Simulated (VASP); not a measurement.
# Sn3O2 (P6_3/mmc) in VASP: single point with PBE

Aim: the single point of Sn3O2 with PBE.

Everything below comes from runs of VASP 6.6.1. Logs are shortened: lines on timing, memory, paths and dates and some standing lists are left out, and cuts for length are marked.

### Step 1. The cell of the first run

It takes space group P6_3/mmc (No. 194, hexagonal). The conventional cell has a = 3.299 Å, b = 3.299 Å, c = 20.533 Å, α = 90.00°, β = 90.00°, γ = 120.00°. Sn (site symmetry 3m) has 3 O at 2.28 Å within 3.0 Å. Within 3.9 Å of Sn (site symmetry -6m2) lie 6 O at 2.97 Å and 8 Sn at 3.30 to 3.54 Å. O (site symmetry 3m) has 6 Sn at 2.28 to 2.97 Å within 3.0 Å.

The cell was generated, and may not be a known phase.

### Step 2. Single point, PBE

Input file INCAR:

```
SYSTEM = Sn3O2
  ALGO = Normal
  EDIFF = 1E-6
  ENCUT = 600
  GGA = PE
  GGA_COMPAT = .False.
  ISIF = 2
  ISMEAR = 0
  LASPH = .True.
  LCHARG = .False.
  LREAL = .False.
  LWAVE = .False.
  NBANDS = 65
  NELM = 120
  PREC = Accurate
  SIGMA = 0.2
```

Input file KPOINTS:

```
k-points
0
Gamma
  5 5 1
  0 0 0
```

Input file POSCAR:

```
Sn3O2
1.0
    3.2985527537      0.0000000000      0.0000000000
   -1.6492763768      2.8566304804      0.0000000000
    0.0000000000      0.0000000000     20.5331340243
Sn O
6 4
Direct
    0.3333333333      0.6666666667      0.9224095904
    0.6666666667      0.3333333333      0.4224095904
    0.3333333333      0.6666666667      0.5775904096
    0.6666666667      0.3333333333      0.0775904096
    0.3333333333      0.6666666667      0.7500000000
    0.6666666667      0.3333333333      0.2500000000
    0.3333333333      0.6666666667      0.1390452883
    0.6666666667      0.3333333333      0.6390452883
    0.3333333333      0.6666666667      0.3609547117
    0.6666666667      0.3333333333      0.8609547117
```

Potentials or basis: VASP PAW PBE potentials, release 64 (Sn_d, O).

On the command line:

```
$ cat potpaw_PBE.64/Sn_d/POTCAR potpaw_PBE.64/O/POTCAR > POTCAR
$ mpirun -np 1 vasp_std > vasp.out
```

OUTCAR:

```text
SYSTEM = Sn3O2
   EDIFF = 1E-6
   ENCUT = 600
   GGA = PE
   ISIF = 2
   ISMEAR = 0
   LASPH = .True.
   LREAL = .False.
   NELM = 120
   PREC = Accurate

 ion  position               nearest neighbor table
   1  0.333  0.667  0.922-  10 2.28  10 2.28  10 2.28   5 3.54   4 3.71   4 3.71   4 3.71
   2  0.667  0.333  0.422-   9 2.28   9 2.28   9 2.28   6 3.54   3 3.71   3 3.71   3 3.71
   3  0.333  0.667  0.578-   8 2.28   8 2.28   8 2.28   5 3.54   2 3.71   2 3.71   2 3.71
   4  0.667  0.333  0.078-   7 2.28   7 2.28   7 2.28   6 3.54   1 3.71   1 3.71   1 3.71
   5  0.333  0.667  0.750-   1 3.54   3 3.54
   6  0.667  0.333  0.250-   2 3.54   4 3.54
   7  0.333  0.667  0.139-   4 2.28   4 2.28   4 2.28
   8  0.667  0.333  0.639-   3 2.28   3 2.28   3 2.28
   9  0.333  0.667  0.361-   2 2.28   2 2.28   2 2.28
  10  0.667  0.333  0.861-   1 2.28   1 2.28   1 2.28

  LATTYP: Found a hexagonal cell.
 ALAT       =     3.2985527537
 C/A-ratio  =     6.2248918109

  Lattice vectors:

 A1 = (   3.2985527537,   0.0000000000,   0.0000000000)
 A2 = (  -1.6492763768,   2.8566304804,   0.0000000000)
 A3 = (   0.0000000000,   0.0000000000,  20.5331340243)

Analysis of symmetry for initial positions (statically):
=====================================================================
 Subroutine PRICEL returns:
 Original cell was already a primitive cell.

 Routine SETGRP: Setting up the symmetry group for a
 hexagonal supercell.

 Subroutine GETGRP returns: Found 24 space group operations
 (whereof 12 operations were pure point group operations)
 out of a pool of 24 trial point group operations.

The static configuration has the point symmetry D_3d.
 The point group associated with its full space group is D_6h.

Analysis of symmetry for dynamics (positions and initial velocities):
=====================================================================
 Subroutine PRICEL returns:
 Original cell was already a primitive cell.

 Routine SETGRP: Setting up the symmetry group for a
 hexagonal supercell.

 Subroutine GETGRP returns: Found 24 space group operations
 (whereof 12 operations were pure point group operations)
 out of a pool of 24 trial point group operations.

The dynamic configuration has the point symmetry D_3d.
 The point group associated with its full space group is D_6h.

 Subroutine INISYM returns: Found 24 space group operations
 (whereof 12 operations are pure point group operations),
 and found     1 'primitive' translations

----------------------------------------------------------------------------------------

                                     Primitive cell

  volume of cell :     193.4785

  direct lattice vectors                    reciprocal lattice vectors
     3.298552754  0.000000000  0.000000000     0.303163258  0.175031389  0.000000000
    -1.649276377  2.856630480  0.000000000     0.000000000  0.350062777  0.000000000
     0.000000000  0.000000000 20.533134024     0.000000000  0.000000000  0.048701771

  length of vectors
     3.298552754  3.298552754 20.533134024     0.350062777  0.350062777  0.048701771

  position of ions in fractional coordinates (direct lattice)
     0.333333333  0.666666667  0.922409590
     0.666666667  0.333333333  0.422409590
     0.333333333  0.666666667  0.577590410
     0.666666667  0.333333333  0.077590410
     0.333333333  0.666666667  0.750000000
     0.666666667  0.333333333  0.250000000
     0.333333333  0.666666667  0.139045288
     0.666666667  0.333333333  0.639045288
     0.333333333  0.666666667  0.360954712
     0.666666667  0.333333333  0.860954712

  ion indices of the primitive-cell ions
   primitive index   ion index
                 1           1
                 2           2
                 3           3
                 4           4
                 5           5
                 6           6
                 7           7
                 8           8
                 9           9
                10          10

----------------------------------------------------------------------------------------

 KPOINTS: k-points

Automatic generation of k-mesh.
 Grid dimensions read from file:
 generate k-points for:    5    5    1

 Generating k-lattice:

  Cartesian coordinates                     Fractional coordinates (reciprocal lattice)
     0.060632652  0.035006278  0.000000000     0.200000000  0.000000000  0.000000000
     0.000000000  0.070012555  0.000000000     0.000000000  0.200000000  0.000000000
     0.000000000  0.000000000  0.048701771     0.000000000  0.000000000  1.000000000

  Length of vectors
     0.070012555  0.070012555  0.048701771

  Shift w.r.t. Gamma in fractional coordinates (k-lattice)
     0.000000000  0.000000000  0.000000000

 Subroutine IBZKPT returns following result:
 ===========================================

 Found      5 irreducible k-points:

 Following reciprocal coordinates:
            Coordinates               Weight
  0.000000  0.000000  0.000000      1.000000
  0.200000  0.000000  0.000000      6.000000
  0.400000  0.000000  0.000000      6.000000
  0.200000  0.200000  0.000000      6.000000
  0.400000  0.200000  0.000000      6.000000
   k-points           NKPTS =      5   k-points in BZ     NKDIM =      5   number of bands    NBANDS=     65
   number of dos      NEDOS =    301   number of ions     NIONS =     10
   total plane-waves  NPLWV = 131712
   dimension x,y,z NGX =    28 NGY =   28 NGZ =  168
   dimension x,y,z NGXF=    56 NGYF=   56 NGZF=  336
   ions per type =               6   4
   NGX,Y,Z   is equivalent  to a cutoff of  14.11, 14.11, 13.60 a.u.
   NGXF,Y,Z  is equivalent  to a cutoff of  28.22, 28.22, 27.20 a.u.
 SYSTEM =  Sn3O2
   PREC   = accura    normal or accurate (medium, high low for compatibility)
   ISTART =      0    job   : 0-new  1-cont  2-samecut
   ICHARG =      2    charge: 1-file 2-atom 10-const
   ISPIN  =      1    spin polarized calculation?
   LNONCOLLINEAR =      F non collinear calculations
   LSORBIT =      F    spin-orbit coupling
   LASPH  =      T    aspherical Exc in radial PAW
   ENCUT  =  600.0 eV  44.10 Ry    6.64 a.u.   6.59  6.59 41.01*2*pi/ulx,y,z
   NELM   =    120;   NELMIN=  2; NELMDL= -5     # of ELM steps
   EDIFF  = 0.1E-05   stopping-criterion for ELM
   LREAL  =      F    real-space projection
   EDIFFG = 0.1E-04   stopping-criterion for IOM
   NSW    =      0    number of steps for IOM
   IBRION =     -1    ionic relax: 0-MD 1-quasi-New 2-CG
   NFREE  =      0    steps in history (QN), initial steepest desc. (CG)
   ISIF   =      2    stress and relaxation
   ISYM   =      2    0-nonsym 1-usesym 2-fastsym
   POTIM  = 0.5000    time-step for ionic-motion
   TEBEG  =    0.0;   TEEND  =   0.0 temperature during run
   PSTRESS=    0.0 pullay stress
   NELECT =     108.0000    total number of electrons
   NUPDOWN=      -1.0000    fix difference up-down
   EMIN   =  10.00;   EMAX   =-10.00  energy-range for DOS
   EFERMI =   0.00;   METHOD = LEGACY
   ISMEAR =     0;   SIGMA  =   0.20  broadening in eV -4-tet -1-fermi 0-gaus
   EFERMI_NEDOS =   21; number of points for ismear=-14 and -15
   IALGO  =     38    algorithm
   IMIX   =      4    mixing-type and parameters
     AMIX     =   0.40;   BMIX     =  1.00
     AMIX_MAG =   1.60;   BMIX_MAG =  1.00
  volume/ion in A,a.u.               =      19.35       130.57
  Fermi-wavevector in a.u.,A,eV,Ry     =   1.347944  2.547245 24.721145  1.816953
  Thomas-Fermi vector in A             =   2.475653
   LORBIT       =      0    0 simple, 1 ext, 2 COOP (PROOUT), +10 PAW based schemes
   GGA     = PE    functional components
   LHFCALC =     F    Hartree Fock is set to
   AEXX    =    0.0000 exact exchange contribution
   IVDW    =     0    specifies the selected vdW correction
   LEPSILON=     F    determine dielectric tensor
   LRPA    =     F    only Hartree local field effects (RPA)
 non-spin polarized calculation
 Gauss-broadening in eV      SIGMA  =   0.20
  energy-cutoff  :      600.00
  volume of cell :      193.48
 maximum number of plane-waves:      6527
 NGX is ok and might be reduce to    28

 number of electron     107.9999981 magnetization

 Free energy of the ion-electron system (eV)
  ---------------------------------------------------
  ext. energy  EPLUGINS =         0.00000000
  ---------------------------------------------------
  free energy    TOTEN  =       -49.49232928 eV

  energy without entropy =      -49.37717576  energy(sigma->0) =      -49.43475252

 E-fermi :   7.8616     XC(G=0): -10.4254

 val. band max:        7.6575251390   @ k =   0.4000   0.2000   0.0000
 cond. band min:       7.8705713221   @ k =   0.2000   0.0000   0.0000
 fundamental gap:      0.2130461831
 Fermi energy:         7.8615950094

 k-point     1 :       0.0000    0.0000    0.0000
  band No.  band energies     occupation
      1     -14.6144      2.00000
      2     -14.6143      2.00000
      3     -14.4639      2.00000
      4     -14.4639      2.00000
      5     -14.4639      2.00000
      6     -14.4639      2.00000
[... 57 lines left out ...]
     64      14.9019      0.00000
     65      15.2489      0.00000

 k-point     2 :       0.2000    0.0000    0.0000
  band No.  band energies     occupation
      1     -14.5853      2.00000
      2     -14.5852      2.00000
      3     -14.4807      2.00000
      4     -14.4806      2.00000
      5     -14.4679      2.00000
      6     -14.4679      2.00000
[... 57 lines left out ...]
     64      12.6370      0.00000
     65      13.4180      0.00000

 k-point     3 :       0.4000    0.0000    0.0000
  band No.  band energies     occupation
      1     -14.5721      2.00000
      2     -14.5721      2.00000
      3     -14.5401      2.00000
      4     -14.5391      2.00000
      5     -14.4652      2.00000
      6     -14.4652      2.00000
[... 57 lines left out ...]
     64      11.8858      0.00000
     65      12.6754      0.00000

 k-point     4 :       0.2000    0.2000    0.0000
  band No.  band energies     occupation
      1     -14.5434      2.00000
      2     -14.5434      2.00000
      3     -14.5178      2.00000
      4     -14.5178      2.00000
      5     -14.4721      2.00000
      6     -14.4721      2.00000
[... 57 lines left out ...]
     64      10.7150      0.00000
     65      11.4834      0.00000

 k-point     5 :       0.4000    0.2000    0.0000
  band No.  band energies     occupation
      1     -14.5382      2.00000
      2     -14.5376      2.00000
      3     -14.5258      2.00000
      4     -14.5258      2.00000
      5     -14.4886      2.00000
      6     -14.4885      2.00000
[... 57 lines left out ...]
     64      10.3180      0.00000
     65      10.8218      0.00000

------------------------ aborting loop because EDIFF is reached ----------------------------------------

  FORCE on cell =-STRESS in cart. coord.  units (eV):
  Direction    XX          YY          ZZ          XY          YZ          ZX
  --------------------------------------------------------------------------------------
  -------------------------------------------------------------------------------------
  Total        0.1850341      0.1850341      0.6569816      0.0000000      0.0000000      0.0000000
  in kB        1.5322502      1.5322502      5.4404025      0.0000000      0.0000000      0.0000000
  external PRESSURE =       2.8349676 kB  Pullay stress =       0.0000000 kB

 VOLUME and BASIS-vectors are now :
 -----------------------------------------------------------------------------
  energy-cutoff  :      600.00
  volume of cell :      193.48
      direct lattice vectors                 reciprocal lattice vectors
     3.298552754  0.000000000  0.000000000     0.303163258  0.175031389  0.000000000
    -1.649276377  2.856630480  0.000000000     0.000000000  0.350062777  0.000000000
     0.000000000  0.000000000 20.533134024     0.000000000  0.000000000  0.048701771

 POSITION                                       TOTAL-FORCE (eV/Angst)
 -----------------------------------------------------------------------------------
     -0.00000      1.90442     18.93996        -0.000000      0.000000      0.103243
      1.64928      0.95221      8.67339        -0.000000     -0.000000      0.103243
     -0.00000      1.90442     11.85974        -0.000000      0.000000     -0.103243
      1.64928      0.95221      1.59317         0.000000     -0.000000     -0.103243
     -0.00000      1.90442     15.39985        -0.000000     -0.000000     -0.000000
      1.64928      0.95221      5.13328         0.000000      0.000000     -0.000000
     -0.00000      1.90442      2.85504        -0.000000     -0.000000      0.118848
      1.64928      0.95221     13.12160         0.000000      0.000000      0.118848
     -0.00000      1.90442      7.41153         0.000000     -0.000000     -0.118848
      1.64928      0.95221     17.67810        -0.000000      0.000000     -0.118848
 -----------------------------------------------------------------------------------
    total drift:                               -0.000000      0.000000      0.000000

  FREE ENERGIE OF THE ION-ELECTRON SYSTEM (eV)
  ---------------------------------------------------
  free  energy   TOTEN  =       -49.4923292757 eV

  energy  without entropy=      -49.3771757592  energy(sigma->0) =      -49.43475252
```

It took 3.2 min on 1 thread of Intel Xeon 8481C, shared host; peak memory 0.36 GiB.

Results:

| Quantity | Value |
| --- | --- |
| Free energy | -49.4923 eV |
| Pressure | 0.3 GPa |
| Largest force | 0.119 eV/Å |
| Band gap on the k mesh | zero (bands 54 and 55 overlap by 1.54 eV) |

Forces in eV/Å, atoms in the order of the input:
```
Sn   0.000  0.000  0.103
Sn   0.000  0.000  0.103
Sn   0.000  0.000 -0.103
Sn   0.000  0.000 -0.103
Sn   0.000  0.000  0.000
Sn   0.000  0.000  0.000
O    0.000  0.000  0.119
O    0.000  0.000  0.119
O    0.000  0.000 -0.119
O    0.000  0.000 -0.119
```

Caveat: the k points lie up to 0.44 Å⁻¹ apart, too coarse for converged energies and pressures of a metal; spin-orbit coupling is left out, which moves the levels of the heavy elements.

The gap in the log of VASP goes by the Fermi energy; the results here count the filled bands.